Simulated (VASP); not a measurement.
A run of VASP 6.6.1 is set up as follows.

The input INCAR:

```
PREC = Accurate
ENCUT = 400
EDIFF = 1E-8
ISMEAR = -1
SIGMA = 0.02
LREAL = F
LASPH = T
NELM = 120
ALGO = Normal
ISIF = 2
LWAVE = F
LCHARG = F
GGA = CA
LEFG = T
NBANDS = 16
GGA_COMPAT = F
```

Contents of KPOINTS:

```
Automatic mesh
0
Gamma
  8 8 8
```

Contents of POSCAR:

```
AgCl
1.0
    0.0831945000      2.8147472500      2.8147472500
    2.8147472500      0.0831945000      2.8147472500
    2.8147472500      2.8147472500      0.0831945000
Ag Cl
1 1
Direct
    0.5000000000      0.5000000000      0.5000000000
    0.0000000000      0.0000000000      0.0000000000
```

Potentials or basis: VASP PAW LDA potentials, release 64 (Ag, Cl).

The run is started by

```sh
$ cat potpaw_LDA.64/Ag/POTCAR potpaw_LDA.64/Cl/POTCAR > POTCAR
$ mpirun -np 1 vasp_std > vasp.out
```

**Question.** Estimate the band gap on the k mesh.

**Answer.** 0.60 eV (least direct gap 2.86 eV).

**Question.** Estimate the pressure.

**Answer.** -5.8 GPa.

Electric field gradients, principal values (V/Å²):
```
atom   least  middle  greatest (by size)
1 Ag   3.306   3.306              -6.612
2 Cl  -7.056  -7.056              14.112
```

Caveat: the cell differs from its parent crystal (equal xy, yz and zx shear strains of +3 %); the cell stands under tension; semilocal functionals underestimate gaps, and a narrow one can read as zero; without QUAD_EFG the Cq values of the log hold for a quadrupole moment of 1 mb, not for the nuclei. A k mesh can miss the band edges.

Run time: the VASP run behind this (2 atoms in its input) took 25 s on one MPI rank of Intel Xeon Platinum 8259CL (Skylake/Cascade Lake). The host was shared, so the time is rough.
